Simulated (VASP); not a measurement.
# SnTe3 (Fm-3m) in VASP: a series of runs

Aim: see how the results for SnTe3 move with the level of theory and the settings. Levels: PBE0, r2SCAN. Tasks: single point.

Program: VASP 6.6.1. These are calculated values, not measurements. Logs are shortened: lines on timing, memory, paths and dates and some standing lists are left out, and cuts for length are marked.

**1. The cell of the first run**

It takes space group Fm-3m (No. 225, cubic). The conventional cell has a = 7.722 Å, b = 7.722 Å, c = 7.722 Å, α = 90.00°, β = 90.00°, γ = 90.00°. Within 4.4 Å of Te (site symmetry m-3m) lie 8 Te at 3.34 Å and 6 Sn at 3.86 Å. Within 4.4 Å of Te (site symmetry -43m) lie 10 Te at 3.34 to 3.86 Å and 4 Sn at 3.34 Å. Sn (site symmetry m-3m) has 14 Te at 3.34 to 3.86 Å within 4.4 Å.

**2. Single point, PBE0**

Input file POSCAR:

```
SnTe3
1.0
    0.0000000000      3.8612190000      3.8612190000
    3.8612190000      0.0000000000      3.8612190000
    3.8612190000      3.8612190000      0.0000000000
Te Sn
3 1
Direct
    0.5000000000      0.5000000000      0.5000000000
    0.7500000000      0.7500000000      0.7500000000
    0.2500000000      0.2500000000      0.2500000000
    0.0000000000      0.0000000000      0.0000000000
```

Input file INCAR.step1:

```
  PREC = Accurate
  ENCUT = 450
  EDIFF = 1E-5
  ISMEAR = -1
  SIGMA = 0.05
  LREAL = F
  LASPH = T
  NELM = 120
  ALGO = Normal
  ISIF = 2
  LWAVE = T
  LCHARG = F
  NBANDS = 24
  GGA = PE
  GGA_COMPAT = F
  KPAR = 8
```

Input file INCAR.step2:

```
  PREC = Accurate
  ENCUT = 450
  EDIFF = 1E-6
  ISMEAR = -1
  SIGMA = 0.05
  LREAL = F
  LASPH = T
  NELM = 120
  ALGO = Normal
  ISIF = 2
  LWAVE = F
  LCHARG = F
  GGA = PE
  LHFCALC = T
  AEXX = 0.25
  PRECFOCK = Normal
  NBANDS = 24
  ISTART = 1
  GGA_COMPAT = F
  KPAR = 8
```

Input file KPOINTS:

```
regular mesh
0
Gamma
  4 4 4
```

Potentials or basis: VASP PAW PBE potentials, release 64 (Te, Sn_d).

On the command line:

```bash
$ cat potpaw_PBE.64/Te/POTCAR potpaw_PBE.64/Sn_d/POTCAR > POTCAR
$ cp INCAR.step1 INCAR
$ mpirun -np 8 vasp_std > vasp.out
$ cp INCAR.step2 INCAR
$ mpirun -np 8 vasp_std > vasp.out
```

OUTCAR:

```text
PREC = Accurate
   ENCUT = 450
   EDIFF = 1E-6
   ISMEAR = -1
   LREAL = F
   LASPH = T
   NELM = 120
   ISIF = 2
   GGA = PE
   LHFCALC = T
   AEXX = 0.25
   PRECFOCK = Normal
   ISTART = 1

 ion  position               nearest neighbor table
   1  0.500  0.500  0.500-   3 3.34   3 3.34   3 3.34   2 3.34   3 3.34   2 3.34   2 3.34   2 3.34

   2  0.750  0.750  0.750-   1 3.34   1 3.34   1 3.34   1 3.34   4 3.34   4 3.34   4 3.34   4 3.34

   3  0.250  0.250  0.250-   4 3.34   4 3.34   4 3.34   1 3.34   4 3.34   1 3.34   1 3.34   1 3.34

   4  0.000  0.000  0.000-   2 3.34   2 3.34   2 3.34   2 3.34   3 3.34   3 3.34   3 3.34   3 3.34

  LATTYP: Found a face centered cubic cell.
 ALAT       =     7.7224380000

  Lattice vectors:

 A1 = (   0.0000000000,   3.8612190000,   3.8612190000)
 A2 = (   3.8612190000,   0.0000000000,   3.8612190000)
 A3 = (   3.8612190000,   3.8612190000,   0.0000000000)

Analysis of symmetry for initial positions (statically):
=====================================================================
 Subroutine PRICEL returns:
 Original cell was already a primitive cell.

 Routine SETGRP: Setting up the symmetry group for a
 face centered cubic supercell.

 Subroutine GETGRP returns: Found 48 space group operations
 (whereof 48 operations were pure point group operations)
 out of a pool of 48 trial point group operations.

The static configuration has the point symmetry O_h .

Analysis of symmetry for dynamics (positions and initial velocities):
=====================================================================
 Subroutine PRICEL returns:
 Original cell was already a primitive cell.

 Routine SETGRP: Setting up the symmetry group for a
 face centered cubic supercell.

 Subroutine GETGRP returns: Found 48 space group operations
 (whereof 48 operations were pure point group operations)
 out of a pool of 48 trial point group operations.

The dynamic configuration has the point symmetry O_h .

 Subroutine INISYM returns: Found 48 space group operations
 (whereof 48 operations are pure point group operations),
 and found     1 'primitive' translations

----------------------------------------------------------------------------------------

                                     Primitive cell

  volume of cell :     115.1339
[... 81 lines left out ...]
   NFREE  =      0    steps in history (QN), initial steepest desc. (CG)
   ISIF   =      2    stress and relaxation
   ISYM   =      3    0-nonsym 1-usesym 2-fastsym
   POTIM  = 0.5000    time-step for ionic-motion
   TEBEG  =    0.0;   TEEND  =   0.0 temperature during run
   PSTRESS=    0.0 pullay stress
   NELECT =      32.0000    total number of electrons
   NUPDOWN=      -1.0000    fix difference up-down
   EMIN   =  10.00;   EMAX   =-10.00  energy-range for DOS
   EFERMI =   0.00;   METHOD = LEGACY
   ISMEAR =    -1;   SIGMA  =   0.05  broadening in eV -4-tet -1-fermi 0-gaus
   EFERMI_NEDOS =   21; number of points for ismear=-14 and -15
   IALGO  =     38    algorithm
   IMIX   =      1    mixing-type and parameters
     AMIX     =   0.40;   BMIX     =  1.00
     AMIX_MAG =   1.60;   BMIX_MAG =  1.00
  volume/ion in A,a.u.               =      28.78       194.24
  Fermi-wavevector in a.u.,A,eV,Ry     =   1.068375  2.018936 15.530032  1.141425
  Thomas-Fermi vector in A             =   2.204021
   LORBIT       =      0    0 simple, 1 ext, 2 COOP (PROOUT), +10 PAW based schemes
   GGA     = PE    functional components
   LHFCALC =     T    Hartree Fock is set to
   PRECFOCK=normal    Normal, Fast or Accurate (Low or Medium for compatibility)
   ENCUT4O =  -1.0   cutoff for four orbital integrals eV
   NKREDX  =     1    reduce k-point grid by
   NKREDY  =     1    reduce k-point grid by
   NKREDZ  =     1    reduce k-point grid by
   AEXX    =    0.2500 exact exchange contribution
   HFSCREEN=    0.0000 screening length (either q_TF or 0.3 A-1)
   HFSCREENC=   0.0000 screening length for correlation (either q_TF or 0.3 A-1)
   ENCUTFOCK=  -1.0 apply spherical cutoff to Coloumb kernel
   IVDW    =     0    specifies the selected vdW correction
   LEPSILON=     F    determine dielectric tensor
   LRPA    =     F    only Hartree local field effects (RPA)
 non-spin polarized calculation
  energy-cutoff  :      450.00
  volume of cell :      115.13
 maximum number of plane-waves:      2525
 NGX is ok and might be reduce to    40

 number of electron      31.9999996 magnetization

 Free energy of the ion-electron system (eV)
  ---------------------------------------------------
  ext. energy  EPLUGINS =         0.00000000
  ---------------------------------------------------
  free energy    TOTEN  =       -17.25820464 eV

  energy without entropy =      -17.25671011  energy(sigma->0) =      -17.25745738

 E-fermi :   7.6411     XC(G=0):  -7.9442

 val. band max:        7.3848843535   @ k =   0.2500   0.2500   0.0000
 cond. band min:       7.9320787278   @ k =   0.5000   0.2500   0.0000
 fundamental gap:      0.5471943744
 Fermi energy:         7.6411023372

 k-point     1 :       0.0000    0.0000    0.0000
  band No.  band energies     occupation
      1     -16.8244      2.00000
      2     -16.8244      2.00000
      3     -16.8244      2.00000
      4     -16.8168      2.00000
      5     -16.8168      2.00000
      6      -7.8498      2.00000
[... 205 lines left out ...]
     23      15.3234      0.00000
     24      15.6308      0.00000

------------------------ aborting loop because EDIFF is reached ----------------------------------------

  FORCE on cell =-STRESS in cart. coord.  units (eV):
  Direction    XX          YY          ZZ          XY          YZ          ZX
  --------------------------------------------------------------------------------------
  -------------------------------------------------------------------------------------
  Total       -1.7439294     -1.7439294     -1.7439294      0.0000000     -0.0000000      0.0000000
  in kB      -24.2681225    -24.2681225    -24.2681225      0.0000000     -0.0000000      0.0000000
  external PRESSURE =     -24.2681225 kB  Pullay stress =       0.0000000 kB

 VOLUME and BASIS-vectors are now :
 -----------------------------------------------------------------------------
  energy-cutoff  :      450.00
  volume of cell :      115.13
      direct lattice vectors                 reciprocal lattice vectors
     0.000000000  3.861219000  3.861219000    -0.129492785  0.129492785  0.129492785
     3.861219000  0.000000000  3.861219000     0.129492785 -0.129492785  0.129492785
     3.861219000  3.861219000  0.000000000     0.129492785  0.129492785 -0.129492785

 POSITION                                       TOTAL-FORCE (eV/Angst)
 -----------------------------------------------------------------------------------
      3.86122      3.86122      3.86122        -0.000000     -0.000000      0.000000
      5.79183      5.79183      5.79183         0.000000     -0.000000      0.000000
      1.93061      1.93061      1.93061        -0.000000      0.000000     -0.000000
      0.00000      0.00000      0.00000        -0.000000     -0.000000      0.000000
 -----------------------------------------------------------------------------------
    total drift:                               -0.000001     -0.000001     -0.000002

  FREE ENERGIE OF THE ION-ELECTRON SYSTEM (eV)
  ---------------------------------------------------
  free  energy   TOTEN  =       -17.2582046427 eV

  energy  without entropy=      -17.2567101145  energy(sigma->0) =      -17.25745738
```

Run time: 5.1 min. Hardware: 8 MPI ranks of Intel Xeon Platinum 8488C (Sapphire Rapids), shared host; peak memory 0.26 GiB.

Results:

| Quantity | Value |
| --- | --- |
| Free energy | -17.2582 eV |
| Pressure | -2.4 GPa |
| Band gap on the k mesh | zero (bands 16 and 17 overlap by 3.16 eV) |

Levels at points of the mesh, in eV from the Fermi level:
| k point | band 14 | band 15 | band 16 | band 17 | band 18 | band 19 |
| --- | --- | --- | --- | --- | --- | --- |
| (0.00, 0.00, 0.00) | -4.24 | -4.24 | -2.51 | -2.51 | -2.51 | 3.68 |
| (0.50, 0.00, 0.00) | -2.72 | -2.55 | 0.66 | 0.66 | 1.69 | 2.38 |
| (0.50, 0.50, 0.00) | -1.07 | -1.07 | -0.37 | 0.44 | 0.44 | 2.79 |

Caveat: the PAW data sets were made with another functional, which shifts forces and pressure a little; spin-orbit coupling is left out, which moves the levels of the heavy elements.

**3. Single point, r2SCAN (27.06 Å³/atom)**

This run uses another cell than the first one, of 27.06 Å³/atom.

Input file POSCAR:

```
SnTe3
1.0
    0.0000000000      3.7823964951      3.7823964951
    3.7823964951      0.0000000000      3.7823964951
    3.7823964951      3.7823964951      0.0000000000
Te Sn
3 1
Direct
    0.5000000000      0.5000000000      0.5000000000
    0.7500000000      0.7500000000      0.7500000000
    0.2500000000      0.2500000000      0.2500000000
    0.0000000000      0.0000000000      0.0000000000
```

Input file INCAR.step1:

```
SYSTEM = SnTe3
PREC     = Accurate       ! precision mode
ENCUT    = 550            ! plane-wave cutoff, eV
ISMEAR   = -1             ! smearing method
SIGMA    = 0.05           ! smearing width, eV
LREAL    = .FALSE.        ! projectors in reciprocal space
LASPH    = .TRUE.         ! aspherical terms in the spheres
NELM     = 120            ! most SCF steps
NBANDS   = 24             ! bands
GGA      = PE             ! functional
ALGO     = Normal         ! electronic algorithm
EDIFF    = 1E-5           ! SCF threshold, eV
LWAVE    = .TRUE.         ! write WAVECAR
LCHARG   = .FALSE.        ! write CHGCAR
GGA_COMPAT= .FALSE.
```

Input file INCAR.step2:

```
SYSTEM = SnTe3
PREC     = Accurate       ! precision mode
ENCUT    = 550            ! plane-wave cutoff, eV
EDIFF    = 1E-6           ! SCF threshold, eV
ISMEAR   = -1             ! smearing method
SIGMA    = 0.05           ! smearing width, eV
LREAL    = .FALSE.        ! projectors in reciprocal space
LASPH    = .TRUE.         ! aspherical terms in the spheres
NELM     = 120            ! most SCF steps
ALGO     = Normal         ! electronic algorithm
ISIF     = 2              ! what is computed and relaxed
LWAVE    = .FALSE.        ! write WAVECAR
LCHARG   = .FALSE.        ! write CHGCAR
METAGGA  = R2SCAN         ! meta-GGA
LMIXTAU  = .TRUE.       
NBANDS   = 24             ! bands
ISTART   = 1            
GGA_COMPAT= .FALSE.
```

Input file KPOINTS:

```
regular mesh
0
G
  6 6 6
  0 0 0
```

Potentials or basis: VASP PAW PBE potentials, release 64 (Te, Sn_d).

On the command line:

```bash
$ cat potpaw_PBE.64/Te/POTCAR potpaw_PBE.64/Sn_d/POTCAR > POTCAR
$ cp INCAR.step1 INCAR
$ mpirun -np 1 vasp_std > vasp.out
$ cp INCAR.step2 INCAR
$ mpirun -np 1 vasp_std > vasp.out
```

It took 6.9 min on 1 thread of Intel Xeon 8481C, shared host; peak memory 0.3 GiB.

It converged, with:

- Free energy: -99.8764 eV
- Pressure: 3.5 GPa
- Band gap on the k mesh: zero (bands 16 and 17 overlap by 2.57 eV)

Levels at points of the mesh, in eV from the Fermi level:
| k point | band 14 | band 15 | band 16 | band 17 | band 18 | band 19 |
| --- | --- | --- | --- | --- | --- | --- |
| (0.00, 0.00, 0.00) | -3.76 | -3.76 | -2.16 | -2.16 | -2.16 | 3.31 |
| (0.50, 0.00, 0.00) | -2.13 | -2.03 | 0.40 | 0.40 | 1.52 | 1.93 |
| (0.50, 0.50, 0.00) | -0.76 | -0.75 | -0.04 | 0.12 | 0.12 | 2.35 |

Caveat: the cell stands under pressure; the PAW data sets were made with another functional, which shifts forces and pressure a little; spin-orbit coupling is left out, which moves the levels of the heavy elements.

The gap in the log of VASP goes by the Fermi energy; the results here count the filled bands.